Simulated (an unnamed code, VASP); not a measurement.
Two plane-wave programs on BaO3

File INCAR:

```
PREC = Accurate
ENCUT = 1340
EDIFF = 1E-6
ISMEAR = 0
SIGMA = 0.1
LREAL = F
LASPH = T
NELM = 120
ALGO = Normal
ISIF = 2
LWAVE = F
LCHARG = F
GGA = PE
NBANDS = 22
GGA_COMPAT = F
```

The input KPOINTS:

```
Automatic mesh
0
Gamma
  6 6 6
```

Contents of POSCAR:

```
BaO3
1.0
    0.0000000000      3.1721545000      3.1721545000
    3.1721545000      0.0000000000      3.1721545000
    3.1721545000      3.1721545000      0.0000000000
Ba O
1 3
Direct
    0.5000000000      0.5000000000      0.5000000000
    0.2500000000      0.2500000000      0.2500000000
    0.7500000000      0.7500000000      0.7500000000
    0.0000000000      0.0000000000      0.0000000000
```

Input for the unnamed code:

```yaml
crystal:
  lattice:
    - [0.0, 3.1721545, 3.1721545]
    - [3.1721545, 0.0, 3.1721545]
    - [3.1721545, 3.1721545, 0.0]
  atoms:
    - { symbol: Ba, position: [0.5, 0.5, 0.5] }
    - { symbol: O, position: [0.25, 0.25, 0.25] }
    - { symbol: O, position: [0.75, 0.75, 0.75] }
    - { symbol: O, position: [0.0, 0.0, 0.0] }
basis:
  ecutwfc: 420
kpoints:
  mp_grid: { grid: [6, 6, 6] }
hamiltonian:
  xc: pbe
scf:
  occupations: { method: gaussian, width: 0.1 }
  lower_state_search: "off"
output:
  forces: true
  stress: true
  eigenvalues: true
```

Alike in both runs: task single point; functional PBE; k mesh 6 × 6 × 6; occupations gaussian, width 0.1 eV; no spin polarisation.

|  | VASP | unnamed code |
| --- | --- | --- |
| version | VASP 6.6.1 | unnamed code |
| potentials or method | VASP PAW PBE potentials, release 64 (Ba_sv, O_h) | scalar-relativistic, plane waves, PAW |
| plane-wave cutoff (eV) | 1340 | 420 |
| valence electrons in the cell | 28 | 28 |

```tsv
	VASP	unnamed code	unnamed code less VASP
gap on the k mesh at the Fermi level (eV)	none	none	-
pressure (GPa)	-3.7	-4.7	-0.96
```

A gap of «none» marks a metal or a gap that the smearing closes. With one functional, cell and mesh, what is left measures potentials, basis and numerics.

Spin-orbit coupling is off throughout.

How long it took:

|  | unnamed code | VASP |
| --- | --- | --- |
| wall time | 1.5 s | not given |
| run on | 1 thread | 1 core |
| processor | Intel Xeon Platinum 8259CL (Skylake/Cascade Lake) | Intel Xeon Platinum 8375C (Ice Lake) |
| launch command | `dft run input.yaml --threads 1 --pin off --max-ram 2048MiB --backend cpu --events-out ev --progress --plain --runs-dir out` | `mpirun -np 1 vasp_std > vasp.out` |

Each run was timed once on a host shared with other jobs, which can slow it. A run may also have computed things that aren't shown. The unnamed code was a development build. These times show the scale of the cost.
